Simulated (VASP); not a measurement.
# C (P2_1/m) in VASP: single point with r2SCAN

Aim: the single point of C with r2SCAN.

Everything below comes from runs of VASP 6.6.1. Logs are shortened: lines on timing, memory, paths and dates and some standing lists are left out, and cuts for length are marked.

## 1. The cell of the first run

Symmetry: P2_1/m, No. 11, monoclinic system. Conventional cell: a = 2.390 Å, b = 7.050 Å, c = 2.457 Å, α = 90.00°, β = 117.29°, γ = 90.00°. Within 1.8 Å of C (site symmetry m) lie 3 C at 1.38 to 1.46 Å. Within 1.8 Å of C (site symmetry m) lie 3 C at 1.38 to 1.46 Å.

## 2. Single point, r2SCAN (strain +0.0625 x Voigt [0, 0, 0, 0, 0, 1])

POSCAR reads:

```
C
1.0
    2.4558907252      0.0767465852      0.0000000000
   -1.1614808702      2.0884904644      0.0000000000
    0.0000000000      0.0000000000      7.0497855834
C
4
Direct
    0.0000000000      0.0000000000      0.0025000000
    0.0000000000      0.0000000000      0.5025000000
    0.3333333333      0.6666666667      0.0025000000
    0.6666666667      0.3333333333      0.5025000000
```

INCAR.step1 reads:

```
ALGO = Normal
EDIFF = 1E-4
ENCUT = 520
GGA = PE
ISMEAR = 0
LASPH = True
LCHARG = False
LREAL = False
LWAVE = True
NBANDS = 16
NELM = 80
PREC = Accurate
SIGMA = 0.15
```

INCAR.step2 reads:

```
ALGO = Normal
EDIFF = 1E-7
ENCUT = 520
ISIF = 2
ISMEAR = 0
ISTART = 1
LASPH = True
LCHARG = False
LMIXTAU = True
LREAL = False
LWAVE = False
METAGGA = R2SCAN
NBANDS = 16
NELM = 80
PREC = Accurate
SIGMA = 0.15
```

KPOINTS reads:

```
k-points
0
Gamma
  24 24 8
```

Potentials or basis: VASP PAW PBE potentials, release 64 (C).

The run is started by

```bash
$ cat potpaw_PBE.64/C/POTCAR > POTCAR
$ cp INCAR.step1 INCAR
$ mpirun -np 1 vasp_std > vasp.out
$ cp INCAR.step2 INCAR
$ mpirun -np 1 vasp_std > vasp.out
```

OUTCAR:

```text
EDIFF = 1E-7
   ENCUT = 520
   ISIF = 2
   ISMEAR = 0
   ISTART = 1
   LASPH = True
   LREAL = False
   METAGGA = R2SCAN
   NELM = 80
   PREC = Accurate

 ion  position               nearest neighbor table
   1  0.000  0.000  0.002-   3 1.38   3 1.42   3 1.46
   2  0.000  0.000  0.502-   4 1.38   4 1.42   4 1.46
   3  0.333  0.667  0.002-   1 1.38   1 1.42   1 1.46
   4  0.667  0.333  0.502-   2 1.38   2 1.42   2 1.46

  Warning from LATTYP: Monoclinic adjustment (A1->A3, A2->A1, A3->A2)!
  LATTYP: Found a simple monoclinic cell.
 ALAT       =     2.3897343433
 B/A-ratio  =     2.9500289867
 C/A-ratio  =     1.0281852478
 COS(beta)  =    -0.4584947597

  Lattice vectors:

 A1 = (  -1.1614808702,   2.0884904644,   0.0000000000)
 A2 = (   0.0000000000,   0.0000000000,   7.0497855834)
 A3 = (   2.4558907252,   0.0767465852,   0.0000000000)

Analysis of symmetry for initial positions (statically):
=====================================================================
 Subroutine PRICEL returns:
 Original cell was already a primitive cell.

 Routine SETGRP: Setting up the symmetry group for a
 simple monoclinic supercell.

 Subroutine GETGRP returns: Found  4 space group operations
 (whereof  1 operations were pure point group operations)
 out of a pool of  4 trial point group operations.

The static configuration has the point symmetry C_1 .
 The point group associated with its full space group is C_2h.

Analysis of symmetry for dynamics (positions and initial velocities):
=====================================================================
 Subroutine PRICEL returns:
 Original cell was already a primitive cell.

 Routine SETGRP: Setting up the symmetry group for a
 simple monoclinic supercell.

 Subroutine GETGRP returns: Found  4 space group operations
 (whereof  1 operations were pure point group operations)
 out of a pool of  4 trial point group operations.

The dynamic configuration has the point symmetry C_1 .
 The point group associated with its full space group is C_2h.

 Subroutine INISYM returns: Found  4 space group operations
 (whereof  1 operations are pure point group operations),
 and found     1 'primitive' translations

----------------------------------------------------------------------------------------

                                     Primitive cell

  volume of cell :      36.7875

  direct lattice vectors                    reciprocal lattice vectors
     2.455890725  0.076746585  0.000000000     0.400228591  0.222580787  0.000000000
    -1.161480870  2.088490464  0.000000000    -0.014707358  0.470635467  0.000000000
     0.000000000  0.000000000  7.049785583     0.000000000  0.000000000  0.141848286

  length of vectors
     2.457089598  2.389734343  7.049785583     0.457957566  0.470865213  0.141848286

  position of ions in fractional coordinates (direct lattice)
     0.000000000  0.000000000  0.002500000
     0.000000000  0.000000000  0.502500000
     0.333333333  0.666666667  0.002500000
     0.666666667  0.333333333  0.502500000

  ion indices of the primitive-cell ions
   primitive index   ion index
                 1           1
                 2           2
                 3           3
                 4           4

----------------------------------------------------------------------------------------

 KPOINTS: k-points

Automatic generation of k-mesh.
 Grid dimensions read from file:
 generate k-points for:   24   24    8

 Generating k-lattice:

  Cartesian coordinates                     Fractional coordinates (reciprocal lattice)
     0.016676191  0.009274199  0.000000000     0.041666667  0.000000000  0.000000000
    -0.000612807  0.019609811  0.000000000     0.000000000  0.041666667  0.000000000
     0.000000000  0.000000000  0.017731036     0.000000000  0.000000000  0.125000000

  Length of vectors
     0.019081565  0.019619384  0.017731036

  Shift w.r.t. Gamma in fractional coordinates (k-lattice)
     0.000000000  0.000000000  0.000000000

 Subroutine IBZKPT returns following result:
 ===========================================

 Found   1450 irreducible k-points:

 Following reciprocal coordinates:
            Coordinates               Weight
  0.000000  0.000000  0.000000      1.000000
  0.041667  0.000000  0.000000      2.000000
  0.083333  0.000000  0.000000      2.000000
  0.125000  0.000000  0.000000      2.000000
  0.166667 -0.000000  0.000000      2.000000
  0.208333  0.000000  0.000000      2.000000
[... 16 lines left out ...]
  0.375000  0.041667  0.000000      2.000000
  0.416667  0.041667  0.000000      2.000000
 [... further k-points ...]
   k-points           NKPTS =   1450   k-points in BZ     NKDIM =   1450   number of bands    NBANDS=     16
   number of dos      NEDOS =    301   number of ions     NIONS =      4
   total plane-waves  NPLWV =  17496
   dimension x,y,z NGX =    18 NGY =   18 NGZ =   54
   dimension x,y,z NGXF=    36 NGYF=   36 NGZF=  108
   ions per type =               4
   NGX,Y,Z   is equivalent  to a cutoff of  12.18, 12.52, 12.73 a.u.
   NGXF,Y,Z  is equivalent  to a cutoff of  24.36, 25.04, 25.47 a.u.
 SYSTEM =  unknown system
   PREC   = accura    normal or accurate (medium, high low for compatibility)
   ISTART =      1    job   : 0-new  1-cont  2-samecut
   ICHARG =      0    charge: 1-file 2-atom 10-const
   ISPIN  =      1    spin polarized calculation?
   LNONCOLLINEAR =      F non collinear calculations
   LSORBIT =      F    spin-orbit coupling
   LASPH  =      T    aspherical Exc in radial PAW
   ENCUT  =  520.0 eV  38.22 Ry    6.18 a.u.   4.57  4.44 13.11*2*pi/ulx,y,z
   NELM   =     80;   NELMIN=  2; NELMDL=  0     # of ELM steps
   EDIFF  = 0.1E-06   stopping-criterion for ELM
   LREAL  =      F    real-space projection
   EDIFFG = 0.1E-05   stopping-criterion for IOM
   NSW    =      0    number of steps for IOM
   IBRION =     -1    ionic relax: 0-MD 1-quasi-New 2-CG
   NFREE  =      0    steps in history (QN), initial steepest desc. (CG)
   ISIF   =      2    stress and relaxation
   ISYM   =      2    0-nonsym 1-usesym 2-fastsym
   POTIM  = 0.5000    time-step for ionic-motion
   TEBEG  =    0.0;   TEEND  =   0.0 temperature during run
   PSTRESS=    0.0 pullay stress
   NELECT =      16.0000    total number of electrons
   NUPDOWN=      -1.0000    fix difference up-down
   EMIN   =  10.00;   EMAX   =-10.00  energy-range for DOS
   EFERMI =   0.00;   METHOD = LEGACY
   ISMEAR =     0;   SIGMA  =   0.15  broadening in eV -4-tet -1-fermi 0-gaus
   EFERMI_NEDOS =   21; number of points for ismear=-14 and -15
   IALGO  =     38    algorithm
   IMIX   =      4    mixing-type and parameters
     AMIX     =   0.40;   BMIX     =  1.00
     AMIX_MAG =   1.60;   BMIX_MAG =  1.00
  volume/ion in A,a.u.               =       9.20        62.06
  Fermi-wavevector in a.u.,A,eV,Ry     =   1.240361  2.343942 20.932497  1.538495
  Thomas-Fermi vector in A             =   2.374805
   LORBIT       =      0    0 simple, 1 ext, 2 COOP (PROOUT), +10 PAW based schemes
   METAGGA = R2SCAN    functional components
   LHFCALC =     F    Hartree Fock is set to
   AEXX    =    0.0000 exact exchange contribution
   IVDW    =     0    specifies the selected vdW correction
   LEPSILON=     F    determine dielectric tensor
   LRPA    =     F    only Hartree local field effects (RPA)
 non-spin polarized calculation
 Gauss-broadening in eV      SIGMA  =   0.15
  energy-cutoff  :      520.00
  volume of cell :       36.79
 maximum number of plane-waves:      1012
   NGX =  9   NGY =  9   NGZ = 27

 number of electron      16.0000000 magnetization

 Free energy of the ion-electron system (eV)
  ---------------------------------------------------
  ext. energy  EPLUGINS =         0.00000000
  ---------------------------------------------------
  free energy    TOTEN  =       -39.54838290 eV

  energy without entropy =      -39.54815837  energy(sigma->0) =      -39.54827063

 E-fermi :   4.3316     XC(G=0): -10.7932

 val. band max:        4.2245142569   @ k =   0.3333   0.3750   0.0000
 cond. band min:       4.4480927306   @ k =   0.3333   0.3750   0.0000
 fundamental gap:      0.2235784736
 Fermi energy:         4.3316251387

 k-point     1 :       0.0000    0.0000    0.0000
  band No.  band energies     occupation
      1     -16.6861      2.00000
      2     -16.4869      2.00000
      3      -4.5943      2.00000
      4      -3.0380      2.00000
      5       0.9232      2.00000
      6       0.9325      2.00000
[... 8 lines left out ...]
     15      16.6985      0.00000
     16      16.8588      0.00000

 k-point     2 :       0.0417    0.0000    0.0000
  band No.  band energies     occupation
      1     -16.6446      2.00000
      2     -16.4459      2.00000
      3      -4.5442      2.00000
      4      -2.9903      2.00000
      5       0.7168      2.00000
      6       0.7314      2.00000
[... 8 lines left out ...]
     15      16.5192      0.00000
     16      16.6970      0.00000

 k-point     3 :       0.0833    0.0000    0.0000
  band No.  band energies     occupation
      1     -16.5202      2.00000
      2     -16.3231      2.00000
      3      -4.3942      2.00000
      4      -2.8478      2.00000
      5       0.1405      2.00000
      6       0.1652      2.00000
[... 8 lines left out ...]
     15      16.0002      0.00000
     16      16.2365      0.00000

 k-point     4 :       0.1250    0.0000    0.0000
  band No.  band energies     occupation
      1     -16.3134      2.00000
      2     -16.1187      2.00000
      3      -4.1452      2.00000
      4      -2.6116      2.00000
      5      -0.7094      2.00000
      6      -0.6733      2.00000
[... 8 lines left out ...]
     15      15.2016      0.00000
     16      15.5664      0.00000

 k-point     5 :       0.1667   -0.0000    0.0000
  band No.  band energies     occupation
      1     -16.0249      2.00000
      2     -15.8336      2.00000
      3      -3.7988      2.00000
      4      -2.2841      2.00000
      5      -1.7343      2.00000
      6      -1.6865      2.00000
[... 8 lines left out ...]
     15      15.9043      0.00000
     16      15.9511      0.00000

 k-point     6 :       0.2083    0.0000    0.0000
  band No.  band energies     occupation
      1     -15.6557      2.00000
      2     -15.4688      2.00000
      3      -3.3577      2.00000
      4      -2.8571      2.00000
      5      -2.7975      2.00000
      6      -1.8694      2.00000
[... 8 lines left out ...]
     15      17.0225      0.00000
     16      17.0866      0.00000
[... 267 lines left out ...]
 k-point    21 :       0.2917    0.0417    0.0000
  band No.  band energies     occupation
      1     -14.3776      2.00000
      2     -14.2064      2.00000
      3      -5.7133      2.00000
      4      -5.6269      2.00000
      5      -1.8553      2.00000
      6      -1.3604      2.00000
[... 8 lines left out ...]
     15      19.6034      0.00000
     16      20.7170      0.00000

 k-point    22 :       0.3333    0.0417    0.0000
  band No.  band energies     occupation
      1     -13.7506      2.00000
      2     -13.5878      2.00000
      3      -6.8407      2.00000
      4      -6.7446      2.00000
      5      -1.6438      2.00000
      6      -1.6108      2.00000
[... 8 lines left out ...]
     15      19.1410      0.00000
     16      21.9300      0.00000

 k-point    23 :       0.3750    0.0417    0.0000
  band No.  band energies     occupation
      1     -13.0675      2.00000
      2     -12.9156      2.00000
      3      -7.9080      2.00000
      4      -7.8046      2.00000
      5      -1.8604      2.00000
      6      -1.8269      2.00000
[... 8 lines left out ...]
     15      18.2465      0.00000
     16      21.1082      0.00000

 k-point    24 :       0.4167    0.0417    0.0000
  band No.  band energies     occupation
      1     -12.3619      2.00000
      2     -12.2275      2.00000
      3      -8.8684      2.00000
      4      -8.7648      2.00000
      5      -2.0044      2.00000
      6      -1.9707      2.00000
[... 8 lines left out ...]
     15      18.3016      0.00000
     16      20.4800      0.00000

 [... further k-points ...]

------------------------ aborting loop because EDIFF is reached ----------------------------------------

  FORCE on cell =-STRESS in cart. coord.  units (eV):
  Direction    XX          YY          ZZ          XY          YZ          ZX
  --------------------------------------------------------------------------------------
  -------------------------------------------------------------------------------------
  Total        0.7142690      0.6837819     -0.0188601     -6.5474487      0.0000000      0.0000000
  in kB       31.1080002     29.7802208     -0.8213981   -285.1559181      0.0000000      0.0000000
  external PRESSURE =      20.0222743 kB  Pullay stress =       0.0000000 kB

 VOLUME and BASIS-vectors are now :
 -----------------------------------------------------------------------------
  energy-cutoff  :      520.00
  volume of cell :       36.79
      direct lattice vectors                 reciprocal lattice vectors
     2.455890725  0.076746585  0.000000000     0.400228591  0.222580787  0.000000000
    -1.161480870  2.088490464  0.000000000    -0.014707358  0.470635467  0.000000000
     0.000000000  0.000000000  7.049785583     0.000000000  0.000000000  0.141848286

 POSITION                                       TOTAL-FORCE (eV/Angst)
 -----------------------------------------------------------------------------------
      0.00000      0.00000      0.01762        -0.716168      0.125410      0.000000
      0.00000      0.00000      3.54252         0.716168     -0.125410      0.000000
      0.04431      1.41791      0.01762         0.720285     -0.124977      0.000000
      1.25010      0.74733      3.54252        -0.720285      0.124977      0.000000
 -----------------------------------------------------------------------------------
    total drift:                                0.000000      0.000000      0.000007

  FREE ENERGIE OF THE ION-ELECTRON SYSTEM (eV)
  ---------------------------------------------------
  free  energy   TOTEN  =       -39.5483828967 eV

  energy  without entropy=      -39.5481583667  energy(sigma->0) =      -39.54827063
```

Wall time 44 min (1 thread of Oxide Virtual Turin-like, shared host); peak memory 0.61 GiB.

What came out:

```
Free energy   : -39.5484 eV
Pressure      : 2.0 GPa
Largest force : 0.731 eV/Å
```

Forces in eV/Å, atoms in the order of the input:
```
C   -0.716  0.125  0.000
C    0.716 -0.125  0.000
C    0.720 -0.125  0.000
C   -0.720  0.125  0.000
```

Stress tensor (GPa, compression positive):
```
  3.11 -28.52   0.00
-28.52   2.98   0.00
  0.00   0.00  -0.08
```

Caveat: the cell differs from its parent crystal (strain +0.0625 x Voigt [0, 0, 0, 0, 0, 1]); the PAW data sets were made with another functional, which shifts forces and pressure a little.
